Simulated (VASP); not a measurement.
Here is a VASP 6.6.1 calculation.

INCAR

```
SYSTEM = TiP
ALGO = Normal ; EDIFF = 1E-6
ENCUT = 500 ; GGA_COMPAT = .FALSE.
ISIF = 2 ; ISMEAR = 0
LASPH = .TRUE. ; LCHARG = .TRUE.
LELF = .TRUE. ; LREAL = .FALSE.
LVHAR = .TRUE. ; LWAVE = .FALSE.
NBANDS = 44 ; NELM = 120
PREC = Accurate ; SIGMA = 0.1
```

File KPOINTS:

```
k-points
0
G
  12 12 4
  0 0 0
```

Contents of POSCAR:

```
TiP
1.0
    3.4266125444      0.0000000000      0.0000000000
   -1.7133062722      2.9675335124      0.0000000000
    0.0000000000      0.0000000000     11.5177139320
Ti P
4 4
Direct
    0.3333333333      0.6666666667      0.3838248105
    0.6666666667      0.3333333333      0.8838248105
    0.6666666667      0.3333333333      0.6161751895
    0.3333333333      0.6666666667      0.1161751895
    0.6666666667      0.3333333333      0.2500000000
    0.3333333333      0.6666666667      0.7500000000
    0.0000000000      0.0000000000      0.5000000000
    0.0000000000      0.0000000000      0.0000000000
```

Potentials or basis: VASP PAW LDA potentials, release 64 (Ti_sv, P).

Launch:

```bash
$ cat potpaw_LDA.64/Ti_sv/POTCAR potpaw_LDA.64/P/POTCAR > POTCAR
$ mpirun -np 1 vasp_std > vasp.out
```

**Question.** Predict the pressure.

**Answer.** 0.2 GPa.

**Question.** Estimate the largest force.

**Answer.** 0.006 eV/Å.

**Question.** What does it give for the band gap on the k mesh?

**Answer.** Zero (bands 34 and 35 overlap by 0.93 eV).

Forces in eV/Å, atoms in the order of the input:
```
Ti   0.000  0.000 -0.006
Ti   0.000  0.000 -0.006
Ti   0.000  0.000  0.006
Ti   0.000  0.000  0.006
P    0.000  0.000  0.000
P    0.000  0.000  0.000
P    0.000  0.000  0.000
P    0.000  0.000  0.000
```

The LDA single point behind this (8 atoms in its input) took 4.8 min (wall time) on one MPI rank of Intel Xeon 8481C. The host was shared with other jobs.
